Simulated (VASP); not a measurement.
Wanted: the native input for a VASP 6.6.1 run.

- Task: relaxation of the atoms
- Functional: LDA
- Potentials or basis: VASP PAW LDA potentials, release 64 (Ti_sv, O)
- Cutoff: 520 eV
- k mesh: 10 × 10 × 10
- Occupations: gaussian, width 0.02 eV
- Spin: no spin polarisation
- Dipole correction: no
- Further INCAR settings: ALGO = Normal; EDIFF = 1e-07; IBRION = 2; EDIFFG = -0.002; NSW = 70

The structure of TiO2 lies in POSCAR:

```
TiO2
1.0
   -1.8946000000      1.8946000000      4.7685000000
    1.8946000000     -1.8946000000      4.7685000000
    1.8946000000      1.8946000000     -4.7685000000
Ti O
2 4
Direct
    0.0000000000      0.0000000000      0.0000000000
    0.7500000000      0.2500000000      0.5000000000
    0.2079000000      0.2079000000      0.0000000000
    0.9579000000      0.4579000000      0.5000000000
    0.5421000000      0.0421000000      0.5000000000
    0.7921000000      0.7921000000      0.0000000000
```

These files were run (other wordings do the same):

INCAR

```
SYSTEM = TiO2
  ALGO = Normal
  EDIFF = 1E-7
  EDIFFG = -0.002
  ENCUT = 520
  GGA = CA
  IBRION = 2
  ISIF = 2
  ISMEAR = 0
  KPAR = 2
  LASPH = .TRUE.
  LCHARG = .FALSE.
  LREAL = .FALSE.
  LWAVE = .FALSE.
  NELM = 100
  NSW = 70
  PREC = Accurate
  SIGMA = 0.02
```

KPOINTS

```
k-points
0
G
  10 10 10
  0 0 0
```

Potentials or basis: VASP PAW LDA potentials, release 64 (Ti_sv, O).

The run is started by

```console
$ cat potpaw_LDA.64/Ti_sv/POTCAR potpaw_LDA.64/O/POTCAR > POTCAR
$ mpirun -np 2 vasp_std > vasp.out
```

It gave:

```yaml
Energy_gained_by_relaxing: 0.2 meV/atom
Ionic_steps: 3
Pressure_after_relaxing: -6.1 GPa
Band_gap_on_the_k_mesh: 2.02 eV (least direct gap 2.34 eV)
```

It took 4.4 min on 2 MPI ranks on Intel(R) Xeon(R) Platinum 8488C (Sapphire Rapids), on a shared host, peak memory 0.32 GiB a rank.
